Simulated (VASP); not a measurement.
GaP:

```xyz
2
Lattice="0.0000 2.7254 2.7254 2.7254 0.0000 2.7254 2.7254 2.7254 0.0000" Properties=species:S:1:pos:R:3 pbc="T T T"
Ga    0.0000    0.0000    0.0000
P     1.3627    1.3627    1.3627
```

Base run:

- Program: VASP 6.6.1
- Functional: PBE
- Potentials or basis: VASP PAW PBE potentials, release 64 (Ga_d, P)
- Cutoff: 500 eV
- k mesh: 6 × 6 × 6
- Occupations: gaussian, width 0.01 eV
- Spin: no spin polarisation

Its results: band gap on the k mesh 1.65 eV, indirect (least direct gap 1.82 eV); pressure 2.4 GPa.

**Question.** The run is repeated on the same cell with these changes: functional from PBE to r2SCAN; cutoff from 500 eV to 550 eV; k mesh from 6 × 6 × 6 to 4 × 4 × 4. What comes out?

**Answer.** Band gap on the k mesh 1.88 eV, indirect (least direct gap 2.34 eV); pressure 0.4 GPa.

Several settings changed at once, so the effect can't be laid on one alone.

Caveats: some runs use coarse meshes; the PAW data sets were made with another functional, which shifts forces and pressure a little (some runs).

A k mesh can miss the band edges.

Wall times with 2 atoms in the input: PBE single point, 24 s; r2SCAN single point, 87 s. They ran on one MPI rank of Intel Xeon 8259CL. Launch command: `mpirun -np 1 vasp_std > vasp.out`. The times give a sense of scale, and aren't a controlled comparison. The hosts were shared, so the times are rough.
